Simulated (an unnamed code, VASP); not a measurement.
## H2CSF4: VASP beside the unnamed code

```
C F S H
1.0
     7.92800    0.00000    0.00000
     0.00000    7.92800    0.00000
     0.00000    0.00000    7.92800
C F S H
3 12 3 6
Direct
  0.57373 0.84696 0.93588
  0.21290 0.24632 0.74460
  0.94859 0.60551 0.05960
  0.68089 0.91515 0.04491
  0.45542 0.76316 0.01938
  0.50313 0.96789 0.84474
  0.65580 0.74231 0.83487
  0.07976 0.20480 0.83767
  0.25445 0.11727 0.64654
  0.17444 0.37798 0.64988
  0.34150 0.28368 0.84462
  0.97929 0.74930 0.13881
  0.79294 0.55441 0.09423
  0.96511 0.62771 0.89462
  0.05738 0.48915 0.11068
  0.53485 0.53310 0.48638
  0.87515 0.18226 0.39043
  0.15189 0.74143 0.53329
  0.42387 0.53495 0.35710
  0.61528 0.39845 0.42142
  0.88399 0.34656 0.43578
  0.85219 0.22405 0.22812
  0.12641 0.87202 0.63679
  0.26598 0.82837 0.44258
```

Alike in both runs: functional r2SCAN; dispersion D3(BJ); k mesh 1 × 1 × 1; occupations fermi-dirac, width 0.05 eV; no spin polarisation.

The unnamed code relaxed the structure, and its values are those at the end. VASP's run is a single point on that final structure, the one shown.

|  | VASP | unnamed code |
| --- | --- | --- |
| version | VASP 6.6.1 | unnamed code |
| potentials or method | VASP PAW PBE potentials, release 64 (C_h, F_h, S, H_h) | scalar-relativistic, plane waves, PAW |
| plane-wave cutoff (eV) | 1110 | 500 |
| valence electrons in the cell | 120 | 120 |

The unnamed code gave:

- rms of the force components (eV/Å): 0.116

Which values does VASP return?

rms of the force components (eV/Å): 0.120.

VASP's potentials were made for PBE, not for r2SCAN. The unnamed code's warnings: dispersion damping borrowed.

How long it took:

- unnamed code: 55 s of wall time on 2 threads of an Intel Xeon Platinum 8375C (Ice Lake), started by `dft run input.yaml --threads 2 --pin off --max-ram 5120MiB --backend cpu --events-out ev --progress --plain --runs-dir out`.

Each time is that of a single run on a shared host, so it is rough. The unnamed code's time covers its whole relaxation, of 2 steps. The unnamed code was a development build. These times show the scale of the cost.
